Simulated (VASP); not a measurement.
Al2Ru, 6 atoms in the cell. The structure is monoclinic, space group C2 (No. 5). Conventional cell: a = 4.705 Å, b = 7.980 Å, c = 4.982 Å, α = 90.00°, β = 118.18°, γ = 90.00°. Al (site symmetry 2) has 7 Al at 2.57 to 2.73 Å and 7 Ru at 2.63 to 3.19 Å within 3.4 Å. Al (site symmetry 2) has 9 Al at 2.57 to 3.19 Å and 5 Ru at 2.60 to 2.72 Å within 3.4 Å. Al (site symmetry 2) has 5 Ru at 2.57 to 2.73 Å and 9 Al at 2.60 to 3.19 Å within 3.4 Å. Al (site symmetry 2) has 7 Al at 2.57 to 2.72 Å and 7 Ru at 2.63 to 3.19 Å within 3.4 Å. Ru (site symmetry 2) has 2 Ru at 2.57 Å and 12 Al at 2.57 to 3.19 Å within 3.4 Å. Ru (site symmetry 2) has 2 Ru at 2.57 Å and 12 Al at 2.60 to 3.19 Å within 3.4 Å. 

* Program: VASP 6.6.1
* Task: single point
* Functional: r2SCAN
* Potentials or basis: VASP PAW PBE potentials, release 64 (Al, Ru_pv)
* Cutoff: 520 eV
* k mesh: 10 × 10 × 10
* Occupations: gaussian, width 0.1 eV
* Spin: no spin polarisation
* Dipole correction: no
* Further INCAR settings: ALGO = Normal; EDIFF = 1e-06; NBANDS = 29

Potentials or basis: VASP PAW PBE potentials, release 64 (Al, Ru_pv).

Launch:

```sh
$ cat potpaw_PBE.64/Al/POTCAR potpaw_PBE.64/Ru_pv/POTCAR > POTCAR
$ cp INCAR.step1 INCAR
$ mpirun -np 1 vasp_std > vasp.out
$ cp INCAR.step2 INCAR
$ mpirun -np 1 vasp_std > vasp.out
```

Hardware: 1 thread of Oxide Virtual Turin-like Processor, on a shared host.

**Question.** How long does it take, and how much memory?

**Answer.** It took 98 min on 1 thread of Oxide Virtual Turin-like Processor (shared host), peak memory 0.63 GiB. Counts: k points 282.
